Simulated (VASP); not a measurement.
# NaCl (Pm-3m) in VASP: further runs

NaCl is run at these levels: PBEsol; tasks: single point.

Everything below comes from runs of VASP 6.6.1. Logs are shortened: lines on timing, memory, paths and dates and some standing lists are left out, and cuts for length are marked.

### Step 1. The cell of the first run

It takes space group Pm-3m (No. 221, cubic). The conventional cell has a = 3.400 Å, b = 3.400 Å, c = 3.400 Å, α = 90.00°, β = 90.00°, γ = 90.00°. Na (site symmetry m-3m) has 8 Cl at 2.94 Å and 6 Na at 3.40 Å within 3.9 Å. Within 3.9 Å of Cl (site symmetry m-3m) lie 8 Na at 2.94 Å and 6 Cl at 3.40 Å.

### Step 2. Single point, PBEsol (Rb replaced by Na, lengths x 0.899, strained)

INCAR

```
SYSTEM = NaCl
ALGO = Normal
EDIFF = 1E-6
ENCUT = 500
GGA = PS
GGA_COMPAT = .FALSE.
ISIF = 2
ISMEAR = 0
LASPH = .TRUE.
LCHARG = .FALSE.
LREAL = .FALSE.
LWAVE = .FALSE.
NBANDS = 14
NELM = 120
PREC = Accurate
SIGMA = 0.1
```

KPOINTS

```
k-points
0
G
  6 6 6
  0 0 0
```

POSCAR

```
NaCl
1.0
    3.4002785674      0.0000000000      0.0000000000
    0.0000000000      3.4002785674      0.0000000000
    0.0000000000      0.0000000000      3.4002785674
Na Cl
1 1
Direct
    0.0000000000      0.0000000000      0.0000000000
    0.5000000000      0.5000000000      0.5000000000
```

Potentials or basis: VASP PAW PBE potentials, release 64 (Na_pv, Cl).

Command:

```bash
cat potpaw_PBE.64/Na_pv/POTCAR potpaw_PBE.64/Cl/POTCAR > POTCAR
mpirun -np 1 vasp_std > vasp.out
```

OUTCAR:

```text
SYSTEM = NaCl
   EDIFF = 1E-6
   ENCUT = 500
   GGA = PS
   ISIF = 2
   ISMEAR = 0
   LASPH = .TRUE.
   LREAL = .FALSE.
   NELM = 120
   PREC = Accurate

 ion  position               nearest neighbor table
   1  0.000  0.000  0.000-
   2  0.500  0.500  0.500-

  LATTYP: Found a simple cubic cell.
 ALAT       =     3.4002785674

  Lattice vectors:

 A1 = (   3.4002785674,   0.0000000000,   0.0000000000)
 A2 = (   0.0000000000,   3.4002785674,   0.0000000000)
 A3 = (   0.0000000000,   0.0000000000,   3.4002785674)

Analysis of symmetry for initial positions (statically):
=====================================================================
 Subroutine PRICEL returns:
 Original cell was already a primitive cell.

 Routine SETGRP: Setting up the symmetry group for a
 simple cubic supercell.

 Subroutine GETGRP returns: Found 48 space group operations
 (whereof 48 operations were pure point group operations)
 out of a pool of 48 trial point group operations.

The static configuration has the point symmetry O_h .

Analysis of symmetry for dynamics (positions and initial velocities):
=====================================================================
 Subroutine PRICEL returns:
 Original cell was already a primitive cell.

 Routine SETGRP: Setting up the symmetry group for a
 simple cubic supercell.

 Subroutine GETGRP returns: Found 48 space group operations
 (whereof 48 operations were pure point group operations)
 out of a pool of 48 trial point group operations.

The dynamic configuration has the point symmetry O_h .

 Subroutine INISYM returns: Found 48 space group operations
 (whereof 48 operations are pure point group operations),
 and found     1 'primitive' translations

----------------------------------------------------------------------------------------

                                     Primitive cell

  volume of cell :      39.3137

  direct lattice vectors                    reciprocal lattice vectors
     3.400278567  0.000000000  0.000000000     0.294093552  0.000000000  0.000000000
     0.000000000  3.400278567  0.000000000     0.000000000  0.294093552  0.000000000
     0.000000000  0.000000000  3.400278567     0.000000000  0.000000000  0.294093552

  length of vectors
     3.400278567  3.400278567  3.400278567     0.294093552  0.294093552  0.294093552

  position of ions in fractional coordinates (direct lattice)
     0.000000000  0.000000000  0.000000000
     0.500000000  0.500000000  0.500000000

  ion indices of the primitive-cell ions
   primitive index   ion index
                 1           1
                 2           2

----------------------------------------------------------------------------------------

 KPOINTS: k-points

Automatic generation of k-mesh.
 Grid dimensions read from file:
 generate k-points for:    6    6    6

 Generating k-lattice:

  Cartesian coordinates                     Fractional coordinates (reciprocal lattice)
     0.049015592  0.000000000  0.000000000     0.166666667  0.000000000  0.000000000
     0.000000000  0.049015592  0.000000000     0.000000000  0.166666667  0.000000000
     0.000000000  0.000000000  0.049015592     0.000000000  0.000000000  0.166666667

  Length of vectors
     0.049015592  0.049015592  0.049015592

  Shift w.r.t. Gamma in fractional coordinates (k-lattice)
     0.000000000  0.000000000  0.000000000

 Subroutine IBZKPT returns following result:
 ===========================================

 Found     20 irreducible k-points:

 Following reciprocal coordinates:
            Coordinates               Weight
  0.000000  0.000000  0.000000      1.000000
  0.166667  0.000000  0.000000      6.000000
  0.333333  0.000000  0.000000      6.000000
  0.500000  0.000000  0.000000      3.000000
  0.166667  0.166667  0.000000     12.000000
  0.333333  0.166667  0.000000     24.000000
[... 12 lines left out ...]
  0.500000  0.500000  0.333333      6.000000
  0.500000  0.500000  0.500000      1.000000
   k-points           NKPTS =     20   k-points in BZ     NKDIM =     20   number of bands    NBANDS=     14
   number of dos      NEDOS =    301   number of ions     NIONS =      2
   total plane-waves  NPLWV =  21952
   dimension x,y,z NGX =    28 NGY =   28 NGZ =   28
   dimension x,y,z NGXF=    56 NGYF=   56 NGZF=   56
   ions per type =               1   1
   NGX,Y,Z   is equivalent  to a cutoff of  13.69, 13.69, 13.69 a.u.
   NGXF,Y,Z  is equivalent  to a cutoff of  27.38, 27.38, 27.38 a.u.
 SYSTEM =  NaCl
   PREC   = accura    normal or accurate (medium, high low for compatibility)
   ISTART =      0    job   : 0-new  1-cont  2-samecut
   ICHARG =      2    charge: 1-file 2-atom 10-const
   ISPIN  =      1    spin polarized calculation?
   LNONCOLLINEAR =      F non collinear calculations
   LSORBIT =      F    spin-orbit coupling
   LASPH  =      T    aspherical Exc in radial PAW
   ENCUT  =  500.0 eV  36.75 Ry    6.06 a.u.   6.20  6.20  6.20*2*pi/ulx,y,z
   NELM   =    120;   NELMIN=  2; NELMDL= -5     # of ELM steps
   EDIFF  = 0.1E-05   stopping-criterion for ELM
   LREAL  =      F    real-space projection
   EDIFFG = 0.1E-04   stopping-criterion for IOM
   NSW    =      0    number of steps for IOM
   IBRION =     -1    ionic relax: 0-MD 1-quasi-New 2-CG
   NFREE  =      0    steps in history (QN), initial steepest desc. (CG)
   ISIF   =      2    stress and relaxation
   ISYM   =      2    0-nonsym 1-usesym 2-fastsym
   POTIM  = 0.5000    time-step for ionic-motion
   TEBEG  =    0.0;   TEEND  =   0.0 temperature during run
   PSTRESS=    0.0 pullay stress
   NELECT =      14.0000    total number of electrons
   NUPDOWN=      -1.0000    fix difference up-down
   EMIN   =  10.00;   EMAX   =-10.00  energy-range for DOS
   EFERMI =   0.00;   METHOD = LEGACY
   ISMEAR =     0;   SIGMA  =   0.10  broadening in eV -4-tet -1-fermi 0-gaus
   EFERMI_NEDOS =   21; number of points for ismear=-14 and -15
   IALGO  =     38    algorithm
   IMIX   =      4    mixing-type and parameters
     AMIX     =   0.40;   BMIX     =  1.00
     AMIX_MAG =   1.60;   BMIX_MAG =  1.00
  volume/ion in A,a.u.               =      19.66       132.65
  Fermi-wavevector in a.u.,A,eV,Ry     =   1.160387  2.192814 18.320231  1.346499
  Thomas-Fermi vector in A             =   2.296970
   LORBIT       =      0    0 simple, 1 ext, 2 COOP (PROOUT), +10 PAW based schemes
   GGA     = PS    functional components
   LHFCALC =     F    Hartree Fock is set to
   AEXX    =    0.0000 exact exchange contribution
   IVDW    =     0    specifies the selected vdW correction
   LEPSILON=     F    determine dielectric tensor
   LRPA    =     F    only Hartree local field effects (RPA)
 non-spin polarized calculation
 Gauss-broadening in eV      SIGMA  =   0.10
  energy-cutoff  :      500.00
  volume of cell :       39.31
 maximum number of plane-waves:      1021
 NGX is ok and might be reduce to    28
   NGX = 13   NGY = 13   NGZ = 13

 number of electron      14.0000014 magnetization

 Free energy of the ion-electron system (eV)
  ---------------------------------------------------
  ext. energy  EPLUGINS =         0.00000000
  ---------------------------------------------------
  free energy    TOTEN  =        -6.72314765 eV

  energy without entropy =       -6.72314765  energy(sigma->0) =       -6.72314765

 E-fermi :   1.5347     XC(G=0):  -8.9838

 val. band max:        1.0223732600   @ k =   0.5000   0.5000   0.0000
 cond. band min:       5.1576982899   @ k =   0.0000   0.0000   0.0000
 fundamental gap:      4.1353250299
 Fermi energy:         1.5347034722

 k-point     1 :       0.0000    0.0000    0.0000
  band No.  band energies     occupation
      1     -20.7948      2.00000
      2     -20.7948      2.00000
      3     -20.7948      2.00000
      4     -12.6828      2.00000
      5       0.4437      2.00000
      6       0.4437      2.00000
      7       0.4437      2.00000
      8       5.1577      0.00000
      9       9.3162      0.00000
     10       9.3162      0.00000
     11      17.2457      0.00000
     12      17.2457      0.00000
     13      17.2457      0.00000
     14      17.4413      0.00000

 k-point     2 :       0.1667    0.0000    0.0000
  band No.  band energies     occupation
      1     -20.8100      2.00000
      2     -20.7934      2.00000
      3     -20.7934      2.00000
      4     -12.5746      2.00000
      5      -0.4842      2.00000
      6       0.5084      2.00000
      7       0.5084      2.00000
      8       5.9302      0.00000
      9       9.6369      0.00000
     10      10.0283      0.00000
     11      15.2143      0.00000
     12      15.2143      0.00000
     13      16.7250      0.00000
     14      17.4648      0.00000

 k-point     3 :       0.3333    0.0000    0.0000
  band No.  band energies     occupation
      1     -20.8402      2.00000
      2     -20.7907      2.00000
      3     -20.7907      2.00000
      4     -12.3429      2.00000
      5      -1.8391      2.00000
      6       0.6437      2.00000
      7       0.6437      2.00000
      8       7.2022      0.00000
      9      10.5349      0.00000
     10      10.6073      0.00000
     11      13.5884      0.00000
     12      13.5884      0.00000
     13      15.5319      0.00000
     14      17.3483      0.00000

 k-point     4 :       0.5000    0.0000    0.0000
  band No.  band energies     occupation
      1     -20.8552      2.00000
      2     -20.7894      2.00000
      3     -20.7894      2.00000
      4     -12.2182      2.00000
      5      -2.4005      2.00000
      6       0.7145      2.00000
      7       0.7145      2.00000
      8       8.0412      0.00000
      9      10.1187      0.00000
     10      11.3560      0.00000
     11      12.9921      0.00000
     12      12.9921      0.00000
     13      14.0314      0.00000
     14      18.3324      0.00000

 k-point     5 :       0.1667    0.1667    0.0000
  band No.  band energies     occupation
      1     -20.8100      2.00000
      2     -20.8062      2.00000
      3     -20.7921      2.00000
      4     -12.4731      2.00000
      5      -0.5205      2.00000
      6      -0.2114      2.00000
      7       0.5750      2.00000
      8       6.6382      0.00000
      9      10.0099      0.00000
     10      10.4992      0.00000
     11      13.6135      0.00000
[... 208 lines left out ...]
 k-point    18 :       0.5000    0.3333    0.3333
  band No.  band energies     occupation
      1     -20.8367      2.00000
      2     -20.8229      2.00000
      3     -20.8213      2.00000
      4     -11.7220      2.00000
      5      -1.4321      2.00000
      6      -0.8489      2.00000
      7      -0.7635      2.00000
      8       7.8418      0.00000
      9       8.5645      0.00000
     10       9.2396      0.00000
     11      14.7797      0.00000
     12      15.4164      0.00000
     13      15.4320      0.00000
     14      16.8422      0.00000

 k-point    19 :       0.5000    0.5000    0.3333
  band No.  band energies     occupation
      1     -20.8342      2.00000
      2     -20.8342      2.00000
      3     -20.8202      2.00000
      4     -11.6307      2.00000
      5      -1.2767      2.00000
      6      -1.2767      2.00000
      7      -0.6849      2.00000
      8       7.4609      0.00000
      9       8.6491      0.00000
     10       8.6491      0.00000
     11      14.4741      0.00000
     12      15.2857      0.00000
     13      17.1532      0.00000
     14      17.1532      0.00000

 k-point    20 :       0.5000    0.5000    0.5000
  band No.  band energies     occupation
      1     -20.8320      2.00000
      2     -20.8320      2.00000
      3     -20.8320      2.00000
      4     -11.5382      2.00000
      5      -1.1486      2.00000
      6      -1.1486      2.00000
      7      -1.1486      2.00000
      8       7.9678      0.00000
      9       7.9678      0.00000
     10       7.9678      0.00000
     11      13.3772      0.00000
     12      17.6192      0.00000
     13      17.6192      0.00000
     14      17.6192      0.00000

------------------------ aborting loop because EDIFF is reached ----------------------------------------

  FORCE on cell =-STRESS in cart. coord.  units (eV):
  Direction    XX          YY          ZZ          XY          YZ          ZX
  --------------------------------------------------------------------------------------
  -------------------------------------------------------------------------------------
  Total        0.3151009      0.3151009      0.3151009     -0.0000000     -0.0000000      0.0000000
  in kB       12.8415288     12.8415288     12.8415288     -0.0000000     -0.0000000      0.0000000
  external PRESSURE =      12.8415288 kB  Pullay stress =       0.0000000 kB

 VOLUME and BASIS-vectors are now :
 -----------------------------------------------------------------------------
  energy-cutoff  :      500.00
  volume of cell :       39.31
      direct lattice vectors                 reciprocal lattice vectors
     3.400278567  0.000000000  0.000000000     0.294093552  0.000000000  0.000000000
     0.000000000  3.400278567  0.000000000     0.000000000  0.294093552  0.000000000
     0.000000000  0.000000000  3.400278567     0.000000000  0.000000000  0.294093552

 POSITION                                       TOTAL-FORCE (eV/Angst)
 -----------------------------------------------------------------------------------
      0.00000      0.00000      0.00000         0.000000      0.000000      0.000000
      1.70014      1.70014      1.70014         0.000000      0.000000      0.000000
 -----------------------------------------------------------------------------------
    total drift:                               -0.000000      0.000000      0.000000

  FREE ENERGIE OF THE ION-ELECTRON SYSTEM (eV)
  ---------------------------------------------------
  free  energy   TOTEN  =        -6.7231476547 eV

  energy  without entropy=       -6.7231476547  energy(sigma->0) =       -6.72314765
```

Run time: 21 s. Hardware: 1 thread of Intel Xeon 8259CL, shared host; peak memory 0.15 GiB.

Results:

```yaml
Free_energy: -6.7231 eV
Pressure: 1.3 GPa
Band_gap_on_the_k_mesh: 4.14 eV, indirect (least direct gap 4.71 eV)
```

Levels at points of the mesh, in eV from the valence-band top:
```
           k point  band 3  band 4  band 5  band 6  band 7  band 8  band 9  band 10  band 11  band 12
(0.00, 0.00, 0.00)  -21.82  -13.71   -0.58   -0.58   -0.58    4.14    8.29     8.29    16.22    16.22
(0.50, 0.00, 0.00)  -21.81  -13.24   -3.42   -0.31   -0.31    7.02    9.10    10.33    11.97    11.97
(0.50, 0.50, 0.00)  -21.81  -12.91   -2.64   -2.64    0.00    5.38    9.91    11.46    11.46    12.65
(0.50, 0.50, 0.50)  -21.85  -12.56   -2.17   -2.17   -2.17    6.95    6.95     6.95    12.35    16.60
```

Caveat: the cell differs from its parent crystal (Rb replaced by Na, lengths x 0.899, strained); the PAW data sets were made with another functional, which shifts forces and pressure a little. A k mesh can miss the band edges.

### Step 3. Single point, PBEsol (Rb replaced by Na, lengths x 0.899, strained)

INCAR

```
PREC = Accurate
ENCUT = 500
EDIFF = 1E-6
ISMEAR = 0
SIGMA = 0.02
LREAL = F
LASPH = T
NELM = 120
ALGO = Normal
ISIF = 2
LWAVE = F
LCHARG = F
GGA = PS
NBANDS = 14
GGA_COMPAT = F
```

KPOINTS

```
Automatic mesh
0
Gamma
  8 8 8
```

POSCAR is that of step 2.

Potentials or basis: VASP PAW PBE potentials, release 64 (Na_pv, Cl).

Command:

```bash
cat potpaw_PBE.64/Na_pv/POTCAR potpaw_PBE.64/Cl/POTCAR > POTCAR
mpirun -np 1 vasp_std > vasp.out
```

Run time: 35 s. Hardware: 1 thread of Intel Xeon 8259CL, shared host; peak memory 0.16 GiB.

Results (log left out):

| Property | Result |
| --- | --- |
| Free energy | -6.7237 eV |
| Pressure | 1.3 GPa |
| Band gap on the k mesh | 4.14 eV, indirect (least direct gap 4.71 eV) |

Levels at points of the mesh, in eV from the valence-band top:
| k point | band 3 | band 4 | band 5 | band 6 | band 7 | band 8 | band 9 | band 10 | band 11 | band 12 |
| --- | --- | --- | --- | --- | --- | --- | --- | --- | --- | --- |
| (0.00, 0.00, 0.00) | -21.82 | -13.71 | -0.58 | -0.58 | -0.58 | 4.14 | 8.29 | 8.29 | 16.22 | 16.22 |
| (0.50, 0.00, 0.00) | -21.81 | -13.24 | -3.42 | -0.31 | -0.31 | 7.02 | 9.10 | 10.33 | 11.97 | 11.97 |
| (0.50, 0.50, 0.00) | -21.81 | -12.91 | -2.64 | -2.64 | 0.00 | 5.38 | 9.91 | 11.46 | 11.46 | 12.65 |
| (0.50, 0.50, 0.50) | -21.85 | -12.56 | -2.17 | -2.17 | -2.17 | 6.95 | 6.95 | 6.95 | 12.36 | 16.60 |

Caveat: the cell differs from its parent crystal (Rb replaced by Na, lengths x 0.899, strained); the PAW data sets were made with another functional, which shifts forces and pressure a little.
